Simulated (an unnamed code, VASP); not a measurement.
**AgI: VASP beside the unnamed code**

INCAR

```
SYSTEM = AgI
PREC = Accurate
ENCUT = 500
EDIFF = 1E-6
ISMEAR = -1
SIGMA = 0.05
LREAL = .FALSE.
LASPH = .TRUE.
NELM = 120
ALGO = Normal
ISIF = 2
LWAVE = .FALSE.
LCHARG = .FALSE.
GGA = CA
NBANDS = 16
GGA_COMPAT = .FALSE.
```

KPOINTS

```
Automatic mesh
0
G
  7 7 7
  0 0 0
```

File POSCAR:

```
AgI
1.0
    0.0000000000      3.1704304409      3.1704304409
    3.1704304409      0.0000000000      3.1704304409
    3.1704304409      3.1704304409      0.0000000000
I Ag
1 1
Direct
    0.7500000000      0.7500000000      0.7500000000
    0.0000000000      0.0000000000      0.0000000000
```

The input input.yaml:

```yaml
crystal:
  lattice:
    - [0.0, 3.1704304409, 3.1704304409]
    - [3.1704304409, 0.0, 3.1704304409]
    - [3.1704304409, 3.1704304409, 0.0]
  atoms:
    - { symbol: I, position: [0.75, 0.75, 0.75] }
    - { symbol: Ag, position: [0.0, 0.0, 0.0] }
hamiltonian:
  xc: lda
  pseudopotentials: { kind: paw }
kpoints:
  mp_grid: { grid: [7, 7, 7] }
scf:
  occupations: { method: fermi_dirac, width: 0.05 }
output:
  forces: true
  stress: true
  eigenvalues: true
  write_density: true
  write_potential: true
  elf: true
  volumetric_format: npy
```

Alike in both runs: task single point; functional LDA; k mesh 7 × 7 × 7; occupations fermi-dirac, width 0.05 eV; no spin polarisation.

|  | VASP | unnamed code |
| --- | --- | --- |
| version | VASP 6.6.1 | unnamed code |
| potentials or method | VASP PAW LDA potentials, release 64 (I, Ag) | unnamed-code PAW |
| plane-wave cutoff (eV) | 500 | 420 |
| valence electrons in the cell | 18 | 36 |

```tsv
	VASP	unnamed code	unnamed code less VASP
gap on the k mesh at the Fermi level (eV)	1.09	1.06	-0.035
least direct gap on the mesh (eV)	1.09	1.06	-0.035
pressure (GPa)	0.2	0.1	-0.02
```

LDA's correlation is that of Perdew and Zunger in VASP and of Perdew and Wang (1992) in the unnamed code. VASP's potentials hold 18 valence electrons a cell and the unnamed code's 36, so a difference there can come from the potentials and not from the codes.

Spin-orbit coupling is off throughout. Noted on the unnamed code's run: odd divisions of the mesh miss points on the zone boundary, where band edges often lie, so the gap on the mesh can be too wide.

How long it took:

- unnamed code: 2.3 s of wall time on 1 thread of an Intel Xeon at 2.3 GHz, started by `dft run input.yaml --threads 1 --pin off --max-ram 3584MiB --backend cpu --events-out ev --progress --plain --runs-dir out`.

Each time is that of a single run on a shared host, so it is rough. A time includes anything else that the run computed. The unnamed code was a development build. These times show the scale of the cost.
